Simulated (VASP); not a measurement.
# B8N7 (a cell with a defect) in VASP: a series of runs

Runs on B8N7 (a cell with a defect). Level: PBE. Tasks: single point.

Everything below comes from runs of VASP 6.6.1. Logs are shortened: lines on timing, memory, paths and dates and some standing lists are left out, and cuts for length are marked.

### Step 1. The cell of the first run

The cell holds a defect, 15 atoms: a = 4.936 Å, b = 4.936 Å, c = 5.108 Å, α = 104.99°, β = 104.99°, γ = 117.68°.

### Step 2. Single point, PBE

Input file INCAR:

```
SYSTEM = B8N7
ALGO = Normal
EDIFF = 1E-6
ENCUT = 520
GGA = PE
ISIF = 2
ISMEAR = 0
LASPH = .TRUE.
LCHARG = .FALSE.
LREAL = Auto
LWAVE = .FALSE.
NBANDS = 42
NELECT = 56.0
NELM = 60
PREC = Accurate
SIGMA = 0.05
```

Input file KPOINTS:

```
k-points
0
G
  6 6 6
  0 0 0
```

Input file POSCAR:

```
B8N7
1.0
   -1.2770455854     -2.2119078376     -4.2240394007
   -1.2770455854     -2.2119078376      4.2240394007
   -2.5540911709      4.4238156750      0.0000000000
B N
8 7
Direct
    0.6667526990      0.6665806343      0.8333333333
    0.6667526990      0.6665806343      0.3333333333
    0.1667526990      0.1665806343      0.8333333333
    0.1667526990      0.1665806343      0.3333333333
    0.0834193657      0.5832473010      0.1666666667
    0.0834193657      0.5832473010      0.6666666667
    0.5834193657      0.0832473010      0.1666666667
    0.5834193657      0.0832473010      0.6666666667
    0.6958461934      0.3210182581      0.5667161129
    0.3540806343      0.9792526990      0.8333333333
    0.3540806343      0.9792526990      0.3333333333
    0.2707473010      0.3959193657      0.1666666667
    0.2707473010      0.3959193657      0.6666666667
    0.7707473010      0.8959193657      0.1666666667
    0.7707473010      0.8959193657      0.6666666667
```

Potentials or basis: VASP PAW PBE potentials, release 64 (B, N).

Run with:

```console
$ cat potpaw_PBE.64/B/POTCAR potpaw_PBE.64/N/POTCAR > POTCAR
$ mpirun -np 1 vasp_std > vasp.out
```

OUTCAR:

```text
SYSTEM = B8N7
   EDIFF = 1E-6
   ENCUT = 520
   GGA = PE
   ISIF = 2
   ISMEAR = 0
   LASPH = .TRUE.
   LREAL = Auto
   NELECT = 56.0
   NELM = 60
   PREC = Accurate

 ion  position               nearest neighbor table
   1  0.667  0.667  0.833-  15 1.57  13 1.57  14 1.57
   2  0.667  0.667  0.333-  14 1.57  12 1.57  15 1.57
   3  0.167  0.167  0.833-  13 1.57  15 1.57  12 1.57  10 1.58
   4  0.167  0.167  0.333-  12 1.57  14 1.57  13 1.57  11 1.58
   5  0.083  0.583  0.167-  11 1.57  12 1.58
   6  0.083  0.583  0.667-   9 1.56  10 1.57  13 1.58
   7  0.583  0.083  0.167-  11 1.57  10 1.57  14 1.58   9 1.85
   8  0.583  0.083  0.667-   9 1.34  10 1.57  11 1.57  15 1.58
   9  0.696  0.321  0.567-   8 1.34  11 1.55   6 1.56   7 1.85
  10  0.354  0.979  0.833-   8 1.57   6 1.57   7 1.57   3 1.58
  11  0.354  0.979  0.333-   9 1.55   7 1.57   5 1.57   8 1.57   4 1.58
  12  0.271  0.396  0.167-   4 1.57   2 1.57   3 1.57   5 1.58
  13  0.271  0.396  0.667-   3 1.57   1 1.57   4 1.57   6 1.58
  14  0.771  0.896  0.167-   2 1.57   4 1.57   1 1.57   7 1.58
  15  0.771  0.896  0.667-   1 1.57   3 1.57   2 1.57   8 1.58

  LATTYP: Found a face centered orthorhombic cell.
 ALAT       =     5.1081823418
 B/A-ratio  =     1.6538326622
 C/A-ratio  =     1.7320508075

  Lattice vectors:

 A1 = (  -3.8311367563,   2.2119078374,   4.2240394007)
 A2 = (  -5.1081823417,  -0.0000000002,   0.0000000000)
 A3 = (  -1.2770455854,  -2.2119078376,   4.2240394007)

Analysis of symmetry for initial positions (statically):
=====================================================================
 Subroutine PRICEL returns:
 Original cell was already a primitive cell.

 Routine SETGRP: Setting up the symmetry group for a
 face centered orthorhombic supercell.

 Subroutine GETGRP returns: Found  1 space group operations
 (whereof  1 operations were pure point group operations)
 out of a pool of  8 trial point group operations.

The static configuration has the point symmetry C_1 .

Analysis of symmetry for dynamics (positions and initial velocities):
=====================================================================
 Subroutine PRICEL returns:
 Original cell was already a primitive cell.

 Routine SETGRP: Setting up the symmetry group for a
 face centered orthorhombic supercell.

 Subroutine GETGRP returns: Found  1 space group operations
 (whereof  1 operations were pure point group operations)
 out of a pool of  8 trial point group operations.

The dynamic configuration has the point symmetry C_1 .

 Subroutine INISYM returns: Found  1 space group operations
 (whereof  1 operations are pure point group operations),
 and found     1 'primitive' translations

----------------------------------------------------------------------------------------

                                     Primitive cell

  volume of cell :      95.4534

  direct lattice vectors                    reciprocal lattice vectors
    -1.277045585 -2.211907838 -4.224039401    -0.195764351 -0.113024601 -0.118370108
    -1.277045585 -2.211907838  4.224039401    -0.195764351 -0.113024601  0.118370108
    -2.554091171  4.423815675  0.000000000    -0.195764351  0.113024601  0.000000000

  length of vectors
     4.936181780  4.936181780  5.108182342     0.255166071  0.255166071  0.226049201

  position of ions in fractional coordinates (direct lattice)
     0.666752699  0.666580634  0.833333333
     0.666752699  0.666580634  0.333333333
     0.166752699  0.166580634  0.833333333
     0.166752699  0.166580634  0.333333333
     0.083419366  0.583247301  0.166666667
     0.083419366  0.583247301  0.666666667
     0.583419366  0.083247301  0.166666667
     0.583419366  0.083247301  0.666666667
     0.695846193  0.321018258  0.566716113
     0.354080634  0.979252699  0.833333333
     0.354080634  0.979252699  0.333333333
     0.270747301  0.395919366  0.166666667
     0.270747301  0.395919366  0.666666667
     0.770747301  0.895919366  0.166666667
     0.770747301  0.895919366  0.666666667

  ion indices of the primitive-cell ions
   primitive index   ion index
                 1           1
                 2           2
                 3           3
                 4           4
                 5           5
                 6           6
                 7           7
                 8           8
                 9           9
                10          10
                11          11
                12          12
                13          13
                14          14
                15          15

----------------------------------------------------------------------------------------

 KPOINTS: k-points

Automatic generation of k-mesh.
 Grid dimensions read from file:
 generate k-points for:    6    6    6

 Generating k-lattice:

  Cartesian coordinates                     Fractional coordinates (reciprocal lattice)
    -0.032627392 -0.018837433 -0.019728351     0.166666667  0.000000000  0.000000000
    -0.032627392 -0.018837433  0.019728351     0.000000000  0.166666667  0.000000000
    -0.032627392  0.018837433  0.000000000     0.000000000  0.000000000  0.166666667

  Length of vectors
     0.042527679  0.042527679  0.037674867

  Shift w.r.t. Gamma in fractional coordinates (k-lattice)
     0.000000000  0.000000000  0.000000000

 Subroutine IBZKPT returns following result:
 ===========================================

 Found    112 irreducible k-points:

 Following reciprocal coordinates:
            Coordinates               Weight
  0.000000  0.000000  0.000000      1.000000
  0.166667  0.000000  0.000000      2.000000
 -0.000000  0.166667 -0.166667      2.000000
  0.000000 -0.166667  0.000000      2.000000
 -0.166667  0.000000  0.166667      2.000000
  0.333333 -0.000000 -0.000000      2.000000
[... 16 lines left out ...]
  0.500000 -0.166667 -0.333333      2.000000
 -0.333333  0.166667  0.000000      2.000000
 [... further k-points ...]
   k-points           NKPTS =    112   k-points in BZ     NKDIM =    112   number of bands    NBANDS=     42
   number of dos      NEDOS =    301   number of ions     NIONS =     15
   total plane-waves  NPLWV =  64000
   dimension x,y,z NGX =    40 NGY =   40 NGZ =   40
   dimension x,y,z NGXF=    80 NGYF=   80 NGZF=   80
   ions per type =               8   7
   NGX,Y,Z   is equivalent  to a cutoff of  13.47, 13.47, 13.02 a.u.
   NGXF,Y,Z  is equivalent  to a cutoff of  26.94, 26.94, 26.04 a.u.
 SYSTEM =  B8N7
   PREC   = accura    normal or accurate (medium, high low for compatibility)
   ISTART =      0    job   : 0-new  1-cont  2-samecut
   ICHARG =      2    charge: 1-file 2-atom 10-const
   ISPIN  =      1    spin polarized calculation?
   LNONCOLLINEAR =      F non collinear calculations
   LSORBIT =      F    spin-orbit coupling
   LASPH  =      T    aspherical Exc in radial PAW
   ENCUT  =  520.0 eV  38.22 Ry    6.18 a.u.   9.18  9.18  9.50*2*pi/ulx,y,z
   NELM   =     60;   NELMIN=  2; NELMDL= -5     # of ELM steps
   EDIFF  = 0.1E-05   stopping-criterion for ELM
   LREAL  =      T    real-space projection
   EDIFFG = 0.1E-04   stopping-criterion for IOM
   NSW    =      0    number of steps for IOM
   IBRION =     -1    ionic relax: 0-MD 1-quasi-New 2-CG
   NFREE  =      0    steps in history (QN), initial steepest desc. (CG)
   ISIF   =      2    stress and relaxation
   ISYM   =      2    0-nonsym 1-usesym 2-fastsym
   POTIM  = 0.5000    time-step for ionic-motion
   TEBEG  =    0.0;   TEEND  =   0.0 temperature during run
   PSTRESS=    0.0 pullay stress
   NELECT =      56.0000    total number of electrons
   NUPDOWN=      -1.0000    fix difference up-down
   EMIN   =  10.00;   EMAX   =-10.00  energy-range for DOS
   EFERMI =   0.00;   METHOD = LEGACY
   ISMEAR =     0;   SIGMA  =   0.05  broadening in eV -4-tet -1-fermi 0-gaus
   EFERMI_NEDOS =   21; number of points for ismear=-14 and -15
   IALGO  =     38    algorithm
   IMIX   =      4    mixing-type and parameters
     AMIX     =   0.40;   BMIX     =  1.00
     AMIX_MAG =   1.60;   BMIX_MAG =  1.00
  volume/ion in A,a.u.               =       6.36        42.94
  Fermi-wavevector in a.u.,A,eV,Ry     =   1.370483  2.589838 25.554792  1.878224
  Thomas-Fermi vector in A             =   2.496265
   LORBIT       =      0    0 simple, 1 ext, 2 COOP (PROOUT), +10 PAW based schemes
   GGA     = PE    functional components
   LHFCALC =     F    Hartree Fock is set to
   AEXX    =    0.0000 exact exchange contribution
   IVDW    =     0    specifies the selected vdW correction
   LEPSILON=     F    determine dielectric tensor
   LRPA    =     F    only Hartree local field effects (RPA)
 non-spin polarized calculation
 Gauss-broadening in eV      SIGMA  =   0.05
  energy-cutoff  :      520.00
  volume of cell :       95.45
 maximum number of plane-waves:      2616
 NGX is ok and might be reduce to    40

 number of electron      56.0000003 magnetization

 Free energy of the ion-electron system (eV)
  ---------------------------------------------------
  ext. energy  EPLUGINS =         0.00000000
  ---------------------------------------------------
  free energy    TOTEN  =      -137.82106557 eV

  energy without entropy =     -137.81921280  energy(sigma->0) =     -137.82013919

 E-fermi :   6.3563     XC(G=0): -12.1720

 val. band max:        6.3426713753   @ k =   0.0000   0.1667   0.5000
 cond. band min:       6.3686027573   @ k =  -0.1667   0.0000   0.5000
 fundamental gap:      0.0259313819
 Fermi energy:         6.3562895172

 k-point     1 :       0.0000    0.0000    0.0000
  band No.  band energies     occupation
      1     -14.9463      2.00000
      2     -11.1416      2.00000
      3      -9.0839      2.00000
      4      -8.8955      2.00000
      5      -8.2557      2.00000
      6      -7.9299      2.00000
[... 32 lines left out ...]
     39      15.0511      0.00000
     40      15.4749      0.00000

 k-point     2 :       0.1667    0.0000    0.0000
  band No.  band energies     occupation
      1     -14.8949      2.00000
      2     -11.1337      2.00000
      3      -9.1746      2.00000
      4      -8.8757      2.00000
      5      -8.4857      2.00000
      6      -8.0706      2.00000
[... 32 lines left out ...]
     39      15.5873      0.00000
     40      15.8742      0.00000

 k-point     3 :      -0.0000    0.1667   -0.1667
  band No.  band energies     occupation
      1     -14.8949      2.00000
      2     -11.1221      2.00000
      3      -9.2188      2.00000
      4      -8.8674      2.00000
      5      -8.5192      2.00000
      6      -8.0651      2.00000
[... 853 lines left out ...]
  band No.  band energies     occupation
      1     -14.7308      2.00000
      2     -10.9666      2.00000
      3     -10.0603      2.00000
      4      -9.1086      2.00000
      5      -8.5728      2.00000
      6      -8.0287      2.00000
[... 32 lines left out ...]
     39      16.4294      0.00000
     40      16.6902      0.00000

 k-point    24 :      -0.3333    0.1667    0.0000
  band No.  band energies     occupation
      1     -14.8139      2.00000
      2     -11.1737      2.00000
      3      -9.5780      2.00000
      4      -8.9021      2.00000
      5      -8.3537      2.00000
      6      -8.0797      2.00000
[... 32 lines left out ...]
     39      15.7921      0.00000
     40      16.3215      0.00000

 [... further k-points ...]

 [bands above 40 left out]

------------------------ aborting loop because EDIFF is reached ----------------------------------------

  FORCE on cell =-STRESS in cart. coord.  units (eV):
  Direction    XX          YY          ZZ          XY          YZ          ZX
  --------------------------------------------------------------------------------------
  -------------------------------------------------------------------------------------
  Total      -31.0712525    -25.5561406    -34.9538325     -0.8995164     -4.4248068      2.0262166
  in kB     -521.5284060   -428.9577076   -586.6971896    -15.0983082    -74.2700169     34.0098784
  external PRESSURE =    -512.3944344 kB  Pullay stress =       0.0000000 kB

 VOLUME and BASIS-vectors are now :
 -----------------------------------------------------------------------------
  energy-cutoff  :      520.00
  volume of cell :       95.45
      direct lattice vectors                 reciprocal lattice vectors
    -1.277045585 -2.211907838 -4.224039401    -0.195764351 -0.113024601 -0.118370108
    -1.277045585 -2.211907838  4.224039401    -0.195764351 -0.113024601  0.118370108
    -2.554091171  4.423815675  0.000000000    -0.195764351  0.113024601  0.000000000

 POSITION                                       TOTAL-FORCE (eV/Angst)
 -----------------------------------------------------------------------------------
     -3.83114      0.73730     -0.00073         1.697759     -0.851536      3.502375
     -2.55409     -1.47461     -0.00073        -0.425558     -0.543281      4.041030
     -2.55409      2.94921     -0.00073         0.495597     -0.145228      0.894657
     -1.27705      0.73730     -0.00073         0.574283      0.702304      2.100368
     -1.27705     -0.73730      2.11129        -1.603447      0.821807     -3.839098
     -2.55409      1.47461      2.11129        -0.323709     -0.651290     -3.698330
     -1.27705     -0.73730     -2.11275         2.931079     -0.721016     -2.673711
     -2.55409      1.47461     -2.11275         1.311162      6.399347     -5.507366
     -2.74603      0.25784     -1.58329        -7.699317     -4.554587      1.877819
     -3.83114      0.73730      2.64075        -0.266074      0.091415      1.410958
     -2.55409     -1.47461      2.64075         3.845715     -0.680037      3.244330
     -1.27705     -0.73730      0.52873         0.004565     -0.071823      0.566285
     -2.55409      1.47461      0.52873        -0.163614     -0.094684      1.015470
     -2.55409     -2.94921      0.52873        -0.479941      0.019454     -1.177952
     -3.83114     -0.73730      0.52873         0.101501      0.279155     -1.756835
 -----------------------------------------------------------------------------------
    total drift:                               -0.001513      0.000818      0.003952

  FREE ENERGIE OF THE ION-ELECTRON SYSTEM (eV)
  ---------------------------------------------------
  free  energy   TOTEN  =      -137.8210655706 eV

  energy  without entropy=     -137.8192128018  energy(sigma->0) =     -137.82013919
```

Run time: 31 min. Hardware: 1 thread of Intel Xeon 8259CL, shared host; peak memory 0.43 GiB.

Results:

- Free energy: -137.8211 eV
- Largest force: 9.141 eV/Å

Forces on the atoms (eV/Å):
```
B    1.698 -0.852  3.502
B   -0.426 -0.543  4.041
B    0.496 -0.145  0.895
B    0.574  0.702  2.100
B   -1.603  0.822 -3.839
B   -0.324 -0.651 -3.698
B    2.931 -0.721 -2.674
B    1.311  6.399 -5.507
N   -7.699 -4.555  1.878
N   -0.266  0.091  1.411
N    3.846 -0.680  3.244
N    0.005 -0.072  0.566
N   -0.164 -0.095  1.015
N   -0.480  0.019 -1.178
N    0.102  0.279 -1.757
```

Caveat: the cell carries a net charge on a neutralising background, which shifts energy and pressure; the cell differs from its parent crystal (atoms taken out, atom 9 moved 0.625 of the way to it and +0.700 Å across, host rigid); the cell is charged against a uniform background, so pressure and absolute levels hang on convention.

### Step 3. Single point, PBE

Input file INCAR:

```
SYSTEM = B8N7
PREC = Accurate
ENCUT = 520
EDIFF = 1E-7
ISMEAR = 0
SIGMA = 0.05
LREAL = Auto
LASPH = .True.
NELM = 100
ALGO = Normal
ISIF = 2
LWAVE = .False.
LCHARG = .True.
GGA = PE
LELF = .True.
LVHAR = .True.
NELECT = 56.0
NBANDS = 42
```

Input file KPOINTS:

```
regular mesh
0
Gamma
  6 6 6
  0 0 0
```

Edit POSCAR of step 2 so:

```diff
@@ -16,3 +16,3 @@
     0.5834193657      0.0832473010      0.6666666667
-    0.6958461934      0.3210182581      0.5667161129
+    0.9331978548      0.5583699194      0.4353919436
     0.3540806343      0.9792526990      0.8333333333
```

Potentials or basis: VASP PAW PBE potentials, release 64 (B, N).

Run with:

```console
$ cat potpaw_PBE.64/B/POTCAR potpaw_PBE.64/N/POTCAR > POTCAR
$ mpirun -np 1 vasp_std > vasp.out
```

Run time: 17 min. Hardware: 1 thread of Intel Xeon 8259CL, shared host; peak memory 0.43 GiB.

It converged, with:

```yaml
Free_energy: -140.3148 eV
Largest_force: 24.929 eV/Å
```

Forces in eV/Å, atoms in the order of the input:
```
B     0.025   0.338   4.040
B    -1.498   0.174   0.461
B     0.302  -0.027  -0.129
B     0.126   0.154  -0.098
B    -3.494   1.289  -2.040
B   -13.547   7.380 -10.815
B     1.313   1.474  -1.338
B     2.625   2.179  -1.514
N    20.075 -10.955   9.923
N    -3.715  -0.912   1.377
N    -0.613  -1.301   1.004
N     0.475  -0.116   0.759
N    -0.884   0.455  -1.119
N     0.055  -0.440  -0.926
N    -1.246   0.308   0.415
```

Levels at points of the mesh, in eV from the Fermi level:
```
           k point  band 25  band 26  band 27  band 28  band 29  band 30  band 31  band 32
(0.00, 0.00, 0.00)    -1.31    -0.32    -0.02     0.35     0.67     4.85     5.81     6.74
(0.50, 0.00, 0.00)    -1.29    -1.23    -0.67    -0.40     0.23     3.42     5.04     5.32
(0.00, 0.50, 0.50)    -1.47    -1.14    -0.96    -0.73     0.51     3.46     4.75     5.67
(0.00, 0.50, 0.00)    -1.50    -1.19    -0.92    -0.40     0.30     3.54     4.66     5.68
(0.50, 0.00, 0.50)    -1.58    -1.20    -1.11     0.16     0.22     3.27     4.93     5.77
(0.50, 0.50, 0.00)    -0.81    -0.72    -0.08     0.18     0.20     3.55     5.71     6.54
(0.00, 0.00, 0.50)    -1.15    -1.13    -0.66     0.01     0.13     3.54     5.66     5.78
(0.50, 0.50, 0.50)    -1.64    -1.28    -1.21    -0.84     0.32     3.58     3.91     5.20
```

Caveat: the cell carries a net charge on a neutralising background, which shifts energy and pressure; the cell differs from its parent crystal (atoms taken out, atom 9 moved 0.125 of the way to it and -0.350 Å across, host rigid); the cell is charged against a uniform background, so pressure and absolute levels hang on convention.

(Part 1 of 2 ends here.)
